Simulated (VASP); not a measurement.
Wanted: the native input for a VASP 6.6.1 run.

- Task: electric field gradients
- Functional: PBE
- Potentials or basis: VASP PAW PBE potentials, release 64 (Sn_d, O)
- Cutoff: 520 eV
- k mesh: 8 × 8 × 6
- Occupations: fermi-dirac, width 0.02 eV
- Spin: no spin polarisation
- Dipole correction: no
- Further INCAR settings: ALGO = Normal; EDIFF = 1e-08; NBANDS = 28

The structure of SnO lies in POSCAR:

```
SnO
1.0
    3.7986000000      0.0000000000      0.0000000000
    0.0000000000      3.7986000000      0.0000000000
    0.0000000000      0.0000000000      4.8408000000
Sn O
2 2
Direct
    0.5000000000      0.0000000000      0.2369000000
    0.0000000000      0.5000000000      0.7631000000
    0.0000000000      0.0000000000      0.0000000000
    0.5000000000      0.5000000000      0.0000000000
```

These files were run (other wordings do the same):

INCAR

```
PREC = Accurate
ENCUT = 520
EDIFF = 1E-8
ISMEAR = -1
SIGMA = 0.02
LREAL = False
LASPH = True
NELM = 100
ALGO = Normal
ISIF = 2
LWAVE = False
LCHARG = False
GGA = PE
LEFG = True
NBANDS = 28
```

KPOINTS

```
regular mesh
0
Gamma
  8 8 6
```

Potentials or basis: VASP PAW PBE potentials, release 64 (Sn_d, O).

Run with:

```console
$ cat potpaw_PBE.64/Sn_d/POTCAR potpaw_PBE.64/O/POTCAR > POTCAR
$ mpirun -np 1 vasp_std > vasp.out
```

It gave:

```json
{
  "Pressure": "5.1 GPa",
  "Largest force": "0.590 eV/Å",
  "Band gap on the k mesh": "0.07 eV (least direct gap 1.98 eV)",
  "Largest electric field gradient by atom": "Sn -166.4; O +0.9 V/Å²"
}
```

Caveat: the cell stands under pressure; semilocal functionals underestimate gaps, and a narrow one can read as zero; without QUAD_EFG the Cq values of the log hold for a quadrupole moment of 1 mb, not for the nuclei; spin-orbit coupling is left out, which moves the levels of the heavy elements.

It took 2.4 min on 1 thread of Oxide Virtual Turin-like Processor, with other jobs on the host, peak memory 0.2 GiB.
